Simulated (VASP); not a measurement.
Write the native input for VASP 6.6.1 that does the following.

| Item | Value |
| --- | --- |
| Task | single point |
| Functional | PBEsol |
| Potentials or basis | VASP PAW PBE potentials, release 64 (Li_sv, Fe, Nb_sv, O) |
| Cutoff | 520 eV |
| k mesh | 2 × 4 × 4 |
| Occupations | gaussian, width 0.05 eV |
| Spin | no spin polarisation |
| Hubbard terms | Fe d U = 4.0 eV |
| Dipole correction | no |
| Further INCAR settings | LREAL = Auto; ALGO = Normal; EDIFF = 1e-07; NBANDS = 82 |

The structure of Li4Nb3FeO12 lies in POSCAR:

```
Li4Nb3FeO12
1.0
    5.1516015000      2.9742785000      9.2460000000
   -2.5758008000      1.4871393000      4.6230000000
    0.0000000000     -2.9742785000      4.6230000000
Li Fe Nb O
4 1 3 12
Direct
    0.1345288461      0.2887421678      0.2946669758
    0.6526673053      0.2697027240      0.2753589414
    0.3854382909      0.7856548798      0.7816133924
    0.8929599017      0.7781423793      0.7810967820
    0.9972103303      0.9976926322      0.9961939019
    0.5008326418      0.9958190093      0.9986100141
    0.2425697887      0.5037020758      0.5061052518
    0.7567926026      0.4954244722      0.4931481108
    0.0539745833      0.3362289600      0.7358956739
    0.5644080411      0.3471632838      0.7155994850
    0.3587598099      0.1235174796      0.3487372769
    0.8688964847      0.1140260608      0.3329832896
    0.1628957520      0.7375226160      0.1221508599
    0.6790272395      0.7197976437      0.1135374178
    0.1071754069      0.8541460929      0.6342251239
    0.6126590053      0.8503347816      0.6127839093
    0.4224607075      0.6190124443      0.2193534704
    0.9282267635      0.6308070978      0.2205128294
    0.3059205144      0.2252757534      0.8536038340
    0.8162359845      0.2145674459      0.8511034596
```

One way to write it, as run:

INCAR

```
SYSTEM = Li4Nb3FeO12
ALGO     = Normal         ! electronic algorithm
EDIFF    = 1E-7           ! SCF threshold, eV
ENCUT    = 520            ! plane-wave cutoff, eV
GGA      = PS             ! functional
ISIF     = 2              ! what is computed and relaxed
ISMEAR   = 0              ! smearing method
LASPH    = .TRUE.         ! aspherical terms in the spheres
LCHARG   = .FALSE.        ! write CHGCAR
LDAU     = .TRUE.         ! DFT+U
LDAUJ    = 0 0 0 0      
LDAUL    = -1 2 -1 -1     ! shell
LDAUPRINT= 1            
LDAUTYPE = 2            
LDAUU    = 0 4 0 0        ! U, eV
LMAXMIX  = 4              ! l up to which the mixer works
LREAL    = Auto         
LWAVE    = .FALSE.        ! write WAVECAR
NBANDS   = 82             ! bands
NELM     = 150            ! most SCF steps
PREC     = Accurate       ! precision mode
SIGMA    = 0.05           ! smearing width, eV
```

KPOINTS

```
k-points
0
G
  2 4 4
  0 0 0
```

Potentials or basis: VASP PAW PBE potentials, release 64 (Li_sv, Fe, Nb_sv, O).

Launch:

```console
$ cat potpaw_PBE.64/Li_sv/POTCAR potpaw_PBE.64/Fe/POTCAR potpaw_PBE.64/Nb_sv/POTCAR potpaw_PBE.64/O/POTCAR > POTCAR
$ mpirun -np 1 vasp_std > vasp.out
```

It gave:

The largest force is 0.434 eV/Å and the band gap on the k mesh is zero (an odd number of electrons rules out a gap without spin polarisation).

Caveat: the k points lie up to 0.37 Å⁻¹ apart, too coarse for converged energies and pressures of a metal; the PAW data sets were made with another functional, which shifts forces and pressure a little; an odd number of electrons without spin polarisation forces a metal; a magnetic or distorted state may lie lower; the run has no spin polarisation; U without spin polarisation on a metal has little footing.

Run time: 94 min on 1 thread of Intel Xeon 8259CL (shared host), peak memory 0.52 GiB.
